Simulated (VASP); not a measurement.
A run of VASP 6.6.1:

Contents of POSCAR:

```
B2SbP
1.0
    1.7340726544      1.0011673138      5.6870624058
   -1.7340726544      1.0011673138      5.6870624058
    0.0000000000     -2.0023346276      5.6870624058
P Sb B
1 1 2
Direct
    0.0022211912      0.0022211912      0.0022211912
    0.4991154555      0.4991154555      0.4991154555
    0.6331683192      0.6331683192      0.6331683192
    0.1154950342      0.1154950342      0.1154950342
```

File INCAR.step1:

```
PREC     = Accurate       # precision mode
ENCUT    = 500            # plane-wave cutoff, eV
EDIFF    = 1E-8           # SCF threshold, eV
ISMEAR   = 0              # smearing method
SIGMA    = 0.01           # smearing width, eV
LREAL    = False          # projectors in reciprocal space
LASPH    = True           # aspherical terms in the spheres
NELM     = 60             # most SCF steps
ALGO     = Normal         # electronic algorithm
LWAVE    = True           # write WAVECAR
LCHARG   = False          # write CHGCAR
METAGGA  = R2SCAN         # meta-GGA
LMIXTAU  = True
```

The input INCAR.step2:

```
PREC     = Accurate       # precision mode
ENCUT    = 500            # plane-wave cutoff, eV
EDIFF    = 1E-8           # SCF threshold, eV
ISMEAR   = 0              # smearing method
SIGMA    = 0.01           # smearing width, eV
LREAL    = False          # projectors in reciprocal space
LASPH    = True           # aspherical terms in the spheres
NELM     = 1              # most SCF steps
ALGO     = Exact          # electronic algorithm
LWAVE    = True           # write WAVECAR
LCHARG   = False          # write CHGCAR
METAGGA  = R2SCAN         # meta-GGA
LMIXTAU  = True         
NBANDS   = 235            # bands
LOPTICS  = True           # frequency-dependent dielectric function
ISTART   = 1
```

File INCAR.step3:

```
PREC     = Accurate       # precision mode
ENCUT    = 500            # plane-wave cutoff, eV
EDIFF    = 1E-8           # SCF threshold, eV
ISMEAR   = 0              # smearing method
SIGMA    = 0.01           # smearing width, eV
LREAL    = False          # projectors in reciprocal space
LASPH    = True           # aspherical terms in the spheres
ALGO     = EVGW0          # electronic algorithm
LWAVE    = False          # write WAVECAR
LCHARG   = False          # write CHGCAR
METAGGA  = R2SCAN         # meta-GGA
LMIXTAU  = True         
NELMGW   = 1            
NBANDS   = 235            # bands
ENCUTGW  = 140.0          # cutoff of the response function
NOMEGA   = 96             # frequency points
PRECFOCK = Fast         
ISTART   = 1            
NBANDSGW = 21           
OMEGAMAX = 20
```

Contents of KPOINTS:

```
regular mesh
0
Gamma
  4 4 4
```

Potentials or basis: VASP PAW PBE potentials, release 64 (P_GW, Sb_d_GW, B_GW).

The run is started by

```console
$ cat potpaw_PBE.64/P_GW/POTCAR potpaw_PBE.64/Sb_d_GW/POTCAR potpaw_PBE.64/B_GW/POTCAR > POTCAR
$ cp INCAR.step1 INCAR
$ mpirun -np 1 vasp_std > vasp.out
$ cp INCAR.step2 INCAR
$ mpirun -np 1 vasp_std > vasp.out
$ cp INCAR.step3 INCAR
$ mpirun -np 1 vasp_std > vasp.out
```

Hardware: 1 thread of Intel(R) Xeon(R) 6975P-C (Granite Rapids), with other jobs on the host.

Q: Estimate the wall time of this run.

A: Wall time 28 min on 1 thread of Intel(R) Xeon(R) 6975P-C (Granite Rapids), on a shared host, peak memory 0.92 GiB. Counts: k points 13.
